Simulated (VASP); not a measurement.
The system is LaBe2.

```
CELL_PARAMETERS angstrom
3.03725 0.00000 0.00000
0.00000 3.03725 0.00000
0.00000 0.00000 5.02287
ATOMIC_POSITIONS crystal
La 0.50000 0.50000 0.50000
Be 0.50000 0.50000 0.00000
Be 0.00000 0.00000 0.50000
```

The cell was generated, and may not be a known phase.

| Quantity | Value |
| --- | --- |
| Program | VASP 6.6.1 |
| Task | relaxation of cell and atoms |
| Functional | PBE |
| Potentials or basis | VASP PAW PBE potentials, release 64 (La, Be) |
| Cutoff | 600 eV |
| k mesh | 6 × 6 × 4 |
| Occupations | gaussian, width 0.2 eV |
| Spin | no spin polarisation |

At the start: pressure 41.1 GPa; volume 15.45 Å³/atom.

Task: How do energy, volume and symmetry change on relaxing?

Result: Over 8 steps the energy falls by 1320.5 meV/atom and the volume is 32.83 Å³/atom (+112.5 %); space group P4/mmm (No. 123, to 0.1 Å) before and after.

Step by step:
| step | energy change (eV) | largest force (eV/Å) | pressure (GPa) | volume (Å³) |
| --- | --- | --- | --- | --- |
| 1 | 0.0000 | 0.0000 | 41.06 | 46.34 |
| 2 | -3.6981 | 0.0000 | 4.99 | 77.74 |
| 3 | -3.8577 | 0.0000 | 2.70 | 85.16 |
| 4 | -3.9048 | 0.0000 | -0.60 | 101.29 |
| 5 | -3.9263 | 0.0000 | 0.56 | 94.81 |
| 6 | -3.9539 | 0.0000 | 0.11 | 96.70 |
| 7 | -3.9606 | 0.0000 | -0.37 | 99.07 |
| 8 | -3.9616 | 0.0000 | -0.26 | 98.49 |

Final structure:
```yaml
crystal:
  lattice:
    - [4.09311, 0.00000, 0.00000]
    - [0.00000, 4.09311, 0.00000]
    - [0.00000, 0.00000, 5.87848]
  atoms:
    - { symbol: La, position: [0.50000, 0.50000, 0.50000] }
    - { symbol: Be, position: [0.50000, 0.50000, 0.00000] }
    - { symbol: Be, position: [0.00000, 0.00000, 0.50000] }
```

Caveat: the volume moved by over 15 % at a fixed basis, so the end points are rough.

Run time: the PBE cell relaxation behind this (3 atoms in its input) took 2.4 min of wall time on one MPI rank of Intel Xeon 8481C. The command was `mpirun -np 1 vasp_std > vasp.out`. The host was shared with other jobs.
